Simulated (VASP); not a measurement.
Write the native input for VASP 6.6.1 that does the following.

* Task: single point
* Functional: LDA
* Potentials or basis: VASP PAW LDA potentials, release 64 (Pt)
* Cutoff: 520 eV
* k mesh: 22 × 22 × 22
* Occupations: gaussian, width 0.15 eV
* Spin: no spin polarisation
* Dipole correction: no
* Further INCAR settings: ALGO = Fast; EDIFF = 1e-07; NBANDS = 11

The structure of Pt lies in POSCAR:

```
Pt
1.0
   -1.9365109007      1.5553194237      1.5553194237
    1.5553194237     -1.9365109007      1.5553194237
    1.5553194237      1.5553194237     -1.9365109007
Pt
1
Direct
    0.0000000000      0.0000000000      0.0000000000
```

One way to write it, as run:

INCAR

```
SYSTEM = Pt
ALGO = Fast
EDIFF = 1E-7
ENCUT = 520
GGA = CA
ISIF = 2
ISMEAR = 0
LASPH = .TRUE.
LCHARG = .FALSE.
LREAL = .FALSE.
LWAVE = .FALSE.
NBANDS = 11
NELM = 100
PREC = Accurate
SIGMA = 0.15
```

KPOINTS

```
k-points
0
G
  22 22 22
  0 0 0
```

Potentials or basis: VASP PAW LDA potentials, release 64 (Pt).

The run is started by

```bash
$ cat potpaw_LDA.64/Pt/POTCAR > POTCAR
$ mpirun -np 1 vasp_std > vasp.out
```

Results of the run:

```yaml
Pressure: 113.4 GPa
Band_gap_on_the_k_mesh: zero (bands 5 and 6 overlap by 6.02 eV)
```

Caveat: the cell stands under pressure; spin-orbit coupling is left out, which moves the levels of the heavy elements.

It took 2.4 min on 1 thread of Intel(R) Xeon(R) Platinum 8375C CPU @ 2.90GHz (Ice Lake) (shared host), peak memory 0.28 GiB.
